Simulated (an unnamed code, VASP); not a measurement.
# Li3SiN2 in VASP and in the unnamed code

Contents of INCAR:

```
  PREC = Accurate
  ENCUT = 520
  EDIFF = 1E-6
  ISMEAR = 0
  SIGMA = 0.1
  LREAL = False
  LASPH = True
  NELM = 100
  ALGO = Normal
  ISIF = 2
  LWAVE = False
  LCHARG = False
  GGA = PE
  NBANDS = 20
```

File KPOINTS:

```
regular mesh
0
Gamma
  6 6 4
```

Contents of POSCAR:

```
Li3SiN2
1.0
    3.0255652300      0.0000000000      0.0000000000
    0.0000000000      3.0255652300      0.0000000000
    0.0000000000      0.0000000000      6.5848941500
Li Si N
3 1 2
Direct
    0.5000000000      0.0000000000      0.9983087800
    0.0000000000      0.5000000000      0.9983087800
    0.0000000000      0.0000000000      0.3792572600
    0.5000000000      0.5000000000      0.6236239100
    0.5000000000      0.5000000000      0.2665635600
    0.0000000000      0.0000000000      0.7339377400
```

Input for the unnamed code:

```yaml
crystal:
  lattice:
    - [3.02556523, 0.0, 0.0]
    - [0.0, 3.02556523, 0.0]
    - [0.0, 0.0, 6.58489415]
  atoms:
    - { symbol: Li, position: [0.5, 0.0, 0.99830878] }
    - { symbol: Li, position: [0.0, 0.5, 0.99830878] }
    - { symbol: Li, position: [0.0, 0.0, 0.37925726] }
    - { symbol: Si, position: [0.5, 0.5, 0.62362391] }
    - { symbol: "N", position: [0.5, 0.5, 0.26656356] }
    - { symbol: "N", position: [0.0, 0.0, 0.73393774] }
basis:
  ecutwfc: 420
kpoints:
  mp_grid: { grid: [6, 6, 4] }
hamiltonian:
  xc: pbe
scf:
  occupations: { method: gaussian, width: 0.1 }
  lower_state_search: "off"
output:
  forces: true
  stress: true
  eigenvalues: true
```

Change from the starting cell: species swapped into the Zr2P3S type (P4mm, No. 99).

Alike in both runs: task single point; functional PBE; k mesh 6 × 6 × 4; occupations gaussian, width 0.1 eV; no spin polarisation.

|  | VASP | unnamed code |
| --- | --- | --- |
| version | VASP 6.6.1 | unnamed code |
| potentials or method | VASP PAW PBE potentials, release 64 (Li_sv, Si, N) | scalar-relativistic, plane waves, PAW |
| plane-wave cutoff (eV) | 520 | 420 |
| valence electrons in the cell | 23 | 23 |

|  | VASP | unnamed code | unnamed code less VASP |
| --- | --- | --- | --- |
| gap on the k mesh at the Fermi level (eV) | none | none | - |
| rms of the force components (eV/Å) | 0.372 | 0.373 | +0.0010 |

Atom by atom the forces differ by 0.003 eV/Å (rms over components). A gap of «none» marks a metal or a gap that the smearing closes.

Noted on VASP's run: the cutoff is under 1.25 times that of the potentials, so the pressure is a little rough.

How long it took:

- unnamed code: 3.4 s of wall time on 1 thread of an Arm Neoverse V1, started by `dft run input.yaml --threads 1 --pin off --max-ram 2560MiB --backend cpu --events-out ev --progress --plain --runs-dir out`.

Each run was timed once on a host shared with other jobs, which can slow it. A run may also have computed things that aren't shown. The unnamed code was a development build. These times show the scale of the cost.
